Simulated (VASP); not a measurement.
# Sb2TeBr6 (Fm-3m) in VASP: single point with PBE

Aim: the single point of Sb2TeBr6 with PBE.

Everything below comes from runs of VASP 6.6.1. Logs are shortened: lines on timing, memory, paths and dates and some standing lists are left out, and cuts for length are marked.

## (1) The cell of the first run

Symmetry: Fm-3m, No. 225, cubic system. The conventional cell has a = 10.616 Å, b = 10.616 Å, c = 10.616 Å, α = 90.00°, β = 90.00°, γ = 90.00°. Te (site symmetry m-3m) has 6 Br at 2.60 Å within 3.4 Å. Within 4.9 Å of Sb (site symmetry -43m) lie 12 Br at 3.75 Å and 4 Te at 4.60 Å. Within 3.4 Å of Br (site symmetry 4mm) lie 1 Te at 2.60 Å.

## (2) Single point, PBE

INCAR reads:

```
SYSTEM = Sb2TeBr6
  PREC = Accurate
  ENCUT = 500
  EDIFF = 1E-6
  ISMEAR = -1
  SIGMA = 0.1
  LREAL = .FALSE.
  LASPH = .TRUE.
  NELM = 120
  ALGO = Normal
  ISIF = 2
  LWAVE = .FALSE.
  LCHARG = .FALSE.
  GGA = PE
  NBANDS = 39
  GGA_COMPAT = .FALSE.
```

KPOINTS reads:

```
regular mesh
0
G
  6 6 6
  0 0 0
```

POSCAR reads:

```
Sb2TeBr6
1.0
    0.0000000000      5.3081970000      5.3081970000
    5.3081970000      0.0000000000      5.3081970000
    5.3081970000      5.3081970000      0.0000000000
Te Sb Br
1 2 6
Direct
    0.0000000000      0.0000000000      0.0000000000
    0.2500000000      0.2500000000      0.2500000000
    0.7500000000      0.7500000000      0.7500000000
    0.7550000000      0.2450000000      0.2450000000
    0.2450000000      0.7550000000      0.2450000000
    0.2450000000      0.7550000000      0.7550000000
    0.7550000000      0.2450000000      0.7550000000
    0.2450000000      0.2450000000      0.7550000000
    0.7550000000      0.7550000000      0.2450000000
```

Potentials or basis: VASP PAW PBE potentials, release 64 (Te, Sb, Br).

Launch:

```sh
$ cat potpaw_PBE.64/Te/POTCAR potpaw_PBE.64/Sb/POTCAR potpaw_PBE.64/Br/POTCAR > POTCAR
$ mpirun -np 1 vasp_std > vasp.out
```

OUTCAR:

```text
SYSTEM = Sb2TeBr6
   PREC = Accurate
   ENCUT = 500
   EDIFF = 1E-6
   ISMEAR = -1
   LREAL = .FALSE.
   LASPH = .TRUE.
   NELM = 120
   ISIF = 2
   GGA = PE

 ion  position               nearest neighbor table
   1  0.000  0.000  0.000-   4 2.60   5 2.60   6 2.60   7 2.60   8 2.60   9 2.60
   2  0.250  0.250  0.250-
   3  0.750  0.750  0.750-
   4  0.755  0.245  0.245-   1 2.60
   5  0.245  0.755  0.245-   1 2.60
   6  0.245  0.755  0.755-   1 2.60
   7  0.755  0.245  0.755-   1 2.60
   8  0.245  0.245  0.755-   1 2.60
   9  0.755  0.755  0.245-   1 2.60

  LATTYP: Found a face centered cubic cell.
 ALAT       =    10.6163940000

  Lattice vectors:

 A1 = (   0.0000000000,   5.3081970000,   5.3081970000)
 A2 = (   5.3081970000,   0.0000000000,   5.3081970000)
 A3 = (   5.3081970000,   5.3081970000,   0.0000000000)

Analysis of symmetry for initial positions (statically):
=====================================================================
 Subroutine PRICEL returns:
 Original cell was already a primitive cell.

 Routine SETGRP: Setting up the symmetry group for a
 face centered cubic supercell.

 Subroutine GETGRP returns: Found 48 space group operations
 (whereof 48 operations were pure point group operations)
 out of a pool of 48 trial point group operations.

The static configuration has the point symmetry O_h .

Analysis of symmetry for dynamics (positions and initial velocities):
=====================================================================
 Subroutine PRICEL returns:
 Original cell was already a primitive cell.

 Routine SETGRP: Setting up the symmetry group for a
 face centered cubic supercell.

 Subroutine GETGRP returns: Found 48 space group operations
 (whereof 48 operations were pure point group operations)
 out of a pool of 48 trial point group operations.

The dynamic configuration has the point symmetry O_h .

 Subroutine INISYM returns: Found 48 space group operations
 (whereof 48 operations are pure point group operations),
 and found     1 'primitive' translations

----------------------------------------------------------------------------------------

                                     Primitive cell

  volume of cell :     299.1377

  direct lattice vectors                    reciprocal lattice vectors
     0.000000000  5.308197000  5.308197000    -0.094193942  0.094193942  0.094193942
     5.308197000  0.000000000  5.308197000     0.094193942 -0.094193942  0.094193942
     5.308197000  5.308197000  0.000000000     0.094193942  0.094193942 -0.094193942

  length of vectors
     7.506924189  7.506924189  7.506924189     0.163148693  0.163148693  0.163148693

  position of ions in fractional coordinates (direct lattice)
     0.000000000  0.000000000  0.000000000
     0.250000000  0.250000000  0.250000000
     0.750000000  0.750000000  0.750000000
     0.755000000  0.245000000  0.245000000
     0.245000000  0.755000000  0.245000000
     0.245000000  0.755000000  0.755000000
     0.755000000  0.245000000  0.755000000
     0.245000000  0.245000000  0.755000000
     0.755000000  0.755000000  0.245000000

  ion indices of the primitive-cell ions
   primitive index   ion index
                 1           1
                 2           2
                 3           3
                 4           4
                 5           5
                 6           6
                 7           7
                 8           8
                 9           9

----------------------------------------------------------------------------------------

 KPOINTS: regular mesh

Automatic generation of k-mesh.
 Grid dimensions read from file:
 generate k-points for:    6    6    6

 Generating k-lattice:

  Cartesian coordinates                     Fractional coordinates (reciprocal lattice)
    -0.015698990  0.015698990  0.015698990     0.166666667  0.000000000  0.000000000
     0.015698990 -0.015698990  0.015698990     0.000000000  0.166666667  0.000000000
     0.015698990  0.015698990 -0.015698990     0.000000000  0.000000000  0.166666667

  Length of vectors
     0.027191449  0.027191449  0.027191449

  Shift w.r.t. Gamma in fractional coordinates (k-lattice)
     0.000000000  0.000000000  0.000000000

 Subroutine IBZKPT returns following result:
 ===========================================

 Found     16 irreducible k-points:

 Following reciprocal coordinates:
            Coordinates               Weight
  0.000000  0.000000  0.000000      1.000000
  0.166667  0.000000  0.000000      8.000000
  0.333333  0.000000  0.000000      8.000000
  0.500000  0.000000  0.000000      4.000000
  0.166667  0.166667  0.000000      6.000000
  0.333333  0.166667  0.000000     24.000000
[... 8 lines left out ...]
 -0.333333  0.333333  0.166667     24.000000
 -0.333333  0.500000  0.166667     12.000000
   k-points           NKPTS =     16   k-points in BZ     NKDIM =     16   number of bands    NBANDS=     39
   number of dos      NEDOS =    301   number of ions     NIONS =      9
   total plane-waves  NPLWV = 175616
   dimension x,y,z NGX =    56 NGY =   56 NGZ =   56
   dimension x,y,z NGXF=   112 NGYF=  112 NGZF=  112
   ions per type =               1   2   6
   NGX,Y,Z   is equivalent  to a cutoff of  12.40, 12.40, 12.40 a.u.
   NGXF,Y,Z  is equivalent  to a cutoff of  24.80, 24.80, 24.80 a.u.
 SYSTEM =  Sb2TeBr6
   PREC   = accura    normal or accurate (medium, high low for compatibility)
   ISTART =      0    job   : 0-new  1-cont  2-samecut
   ICHARG =      2    charge: 1-file 2-atom 10-const
   ISPIN  =      1    spin polarized calculation?
   LNONCOLLINEAR =      F non collinear calculations
   LSORBIT =      F    spin-orbit coupling
   LASPH  =      T    aspherical Exc in radial PAW
   ENCUT  =  500.0 eV  36.75 Ry    6.06 a.u.  13.69 13.69 13.69*2*pi/ulx,y,z
   NELM   =    120;   NELMIN=  2; NELMDL= -5     # of ELM steps
   EDIFF  = 0.1E-05   stopping-criterion for ELM
   LREAL  =      F    real-space projection
   EDIFFG = 0.1E-04   stopping-criterion for IOM
   NSW    =      0    number of steps for IOM
   IBRION =     -1    ionic relax: 0-MD 1-quasi-New 2-CG
   NFREE  =      0    steps in history (QN), initial steepest desc. (CG)
   ISIF   =      2    stress and relaxation
   ISYM   =      2    0-nonsym 1-usesym 2-fastsym
   POTIM  = 0.5000    time-step for ionic-motion
   TEBEG  =    0.0;   TEEND  =   0.0 temperature during run
   PSTRESS=    0.0 pullay stress
   NELECT =      58.0000    total number of electrons
   NUPDOWN=      -1.0000    fix difference up-down
   EMIN   =  10.00;   EMAX   =-10.00  energy-range for DOS
   EFERMI =   0.00;   METHOD = LEGACY
   ISMEAR =    -1;   SIGMA  =   0.10  broadening in eV -4-tet -1-fermi 0-gaus
   EFERMI_NEDOS =   21; number of points for ismear=-14 and -15
   IALGO  =     38    algorithm
   IMIX   =      4    mixing-type and parameters
     AMIX     =   0.40;   BMIX     =  1.00
     AMIX_MAG =   1.60;   BMIX_MAG =  1.00
  volume/ion in A,a.u.               =      33.24       224.30
  Fermi-wavevector in a.u.,A,eV,Ry     =   0.947532  1.790575 12.215535  0.897817
  Thomas-Fermi vector in A             =   2.075634
   LORBIT       =      0    0 simple, 1 ext, 2 COOP (PROOUT), +10 PAW based schemes
   GGA     = PE    functional components
   LHFCALC =     F    Hartree Fock is set to
   AEXX    =    0.0000 exact exchange contribution
   IVDW    =     0    specifies the selected vdW correction
   LEPSILON=     F    determine dielectric tensor
   LRPA    =     F    only Hartree local field effects (RPA)
 non-spin polarized calculation
  energy-cutoff  :      500.00
  volume of cell :      299.14
 maximum number of plane-waves:      7640
   NGX = 27   NGY = 27   NGZ = 27

 number of electron      57.9999991 magnetization

 Free energy of the ion-electron system (eV)
  ---------------------------------------------------
  ext. energy  EPLUGINS =         0.00000000
  ---------------------------------------------------
  free energy    TOTEN  =       -19.39033478 eV

  energy without entropy =      -19.12439321  energy(sigma->0) =      -19.25736399

 E-fermi :   2.9533     XC(G=0):  -8.4444

 val. band max:        2.8885606363   @ k =  -0.1667   0.1667   0.0000
 cond. band min:       2.9636593431   @ k =  -0.3333   0.3333   0.1667
 fundamental gap:      0.0750987068
 Fermi energy:         2.9532879473

 k-point     1 :       0.0000    0.0000    0.0000
  band No.  band energies     occupation
      1     -13.7503      2.00000
      2     -12.4129      2.00000
      3     -12.4129      2.00000
      4     -12.4129      2.00000
      5     -12.0397      2.00000
      6     -12.0397      2.00000
[... 31 lines left out ...]
     38       7.6234      0.00000
     39       8.0364      0.00000

 k-point     2 :       0.1667    0.0000    0.0000
  band No.  band energies     occupation
      1     -13.7320      2.00000
      2     -12.4508      2.00000
      3     -12.4007      2.00000
      4     -12.4007      2.00000
      5     -12.0553      2.00000
      6     -12.0553      2.00000
[... 31 lines left out ...]
     38       7.8519      0.00000
     39       8.2594      0.00000

 k-point     3 :       0.3333    0.0000    0.0000
  band No.  band energies     occupation
      1     -13.6927      2.00000
      2     -12.5282      2.00000
      3     -12.3725      2.00000
      4     -12.3725      2.00000
      5     -12.0905      2.00000
      6     -12.0905      2.00000
[... 31 lines left out ...]
     38       8.2251      0.00000
     39       8.7679      0.00000

 k-point     4 :       0.5000    0.0000    0.0000
  band No.  band energies     occupation
      1     -13.6713      2.00000
      2     -12.5680      2.00000
      3     -12.3554      2.00000
      4     -12.3554      2.00000
      5     -12.1110      2.00000
      6     -12.1110      2.00000
[... 31 lines left out ...]
     38       8.4988      0.00000
     39       9.1534      0.00000
[... 418 lines left out ...]
     38       8.6860      0.00000
     39       9.2412      0.00000

 k-point    15 :      -0.3333    0.3333    0.1667
  band No.  band energies     occupation
      1     -13.6525      2.00000
      2     -12.5084      2.00000
      3     -12.4146      2.00000
      4     -12.3949      2.00000
      5     -12.1387      2.00000
      6     -12.0898      2.00000
[... 31 lines left out ...]
     38       8.9791      0.00000
     39       9.5220      0.00000

 k-point    16 :      -0.3333    0.5000    0.1667
  band No.  band energies     occupation
      1     -13.6464      2.00000
      2     -12.4557      2.00000
      3     -12.4371      2.00000
      4     -12.4289      2.00000
      5     -12.1751      2.00000
      6     -12.0648      2.00000
[... 31 lines left out ...]
     38       9.2700      0.00000
     39       9.8938      0.00000

------------------------ aborting loop because EDIFF is reached ----------------------------------------

  FORCE on cell =-STRESS in cart. coord.  units (eV):
  Direction    XX          YY          ZZ          XY          YZ          ZX
  --------------------------------------------------------------------------------------
  -------------------------------------------------------------------------------------
  Total        3.5850820      3.5850820      3.5850820      0.0000000     -0.0000000      0.0000000
  in kB       19.2016518     19.2016518     19.2016518      0.0000000     -0.0000000      0.0000000
  external PRESSURE =      19.2016518 kB  Pullay stress =       0.0000000 kB

 VOLUME and BASIS-vectors are now :
 -----------------------------------------------------------------------------
  energy-cutoff  :      500.00
  volume of cell :      299.14
      direct lattice vectors                 reciprocal lattice vectors
     0.000000000  5.308197000  5.308197000    -0.094193942  0.094193942  0.094193942
     5.308197000  0.000000000  5.308197000     0.094193942 -0.094193942  0.094193942
     5.308197000  5.308197000  0.000000000     0.094193942  0.094193942 -0.094193942

 POSITION                                       TOTAL-FORCE (eV/Angst)
 -----------------------------------------------------------------------------------
      0.00000      0.00000      0.00000         0.000000     -0.000000     -0.000000
      2.65410      2.65410      2.65410         0.000000      0.000000      0.000000
      7.96230      7.96230      7.96230         0.000000     -0.000000     -0.000000
      2.60102      5.30820      5.30820         1.316888     -0.000000      0.000000
      5.30820      2.60102      5.30820         0.000000      1.316888      0.000000
      8.01538      5.30820      5.30820        -1.316888     -0.000000      0.000000
      5.30820      8.01538      5.30820         0.000000     -1.316888      0.000000
      5.30820      5.30820      2.60102         0.000000     -0.000000      1.316888
      5.30820      5.30820      8.01538         0.000000     -0.000000     -1.316888
 -----------------------------------------------------------------------------------
    total drift:                                0.000000      0.000000      0.000000

  FREE ENERGIE OF THE ION-ELECTRON SYSTEM (eV)
  ---------------------------------------------------
  free  energy   TOTEN  =       -19.3903347847 eV

  energy  without entropy=      -19.1243932051  energy(sigma->0) =      -19.25736399
```

Wall time 3.6 min (1 thread of Intel Xeon 8481C, shared host); peak memory 0.51 GiB.

What came out:

```
Free energy            : -19.3903 eV
Pressure               : 1.9 GPa
Largest force          : 1.317 eV/Å
Band gap on the k mesh : zero (bands 29 and 30 overlap by 0.72 eV)
```

Forces in eV/Å, atoms in the order of the input:
```
Te   0.000  0.000  0.000
Sb   0.000  0.000  0.000
Sb   0.000  0.000  0.000
Br   1.317  0.000  0.000
Br   0.000  1.317  0.000
Br  -1.317  0.000  0.000
Br   0.000 -1.317  0.000
Br   0.000  0.000  1.317
Br   0.000  0.000 -1.317
```

Levels at points of the mesh, in eV from the Fermi level:
| k point | band 27 | band 28 | band 29 | band 30 | band 31 | band 32 |
| --- | --- | --- | --- | --- | --- | --- |
| (0.00, 0.00, 0.00) | -1.86 | 0.61 | 0.61 | 0.61 | 0.76 | 0.76 |
| (0.50, 0.00, 0.00) | -1.40 | -0.56 | -0.54 | 0.48 | 0.48 | 0.49 |
| (0.50, 0.50, 0.00) | -1.21 | -0.62 | -0.47 | 0.21 | 0.21 | 0.29 |

Caveat: spin-orbit coupling is left out, which moves the levels of the heavy elements; forces of over 1 eV/Å act on the atoms, so gaps and moduli don't describe the material at rest.

The gap in the log of VASP goes by the Fermi energy; the results here count the filled bands.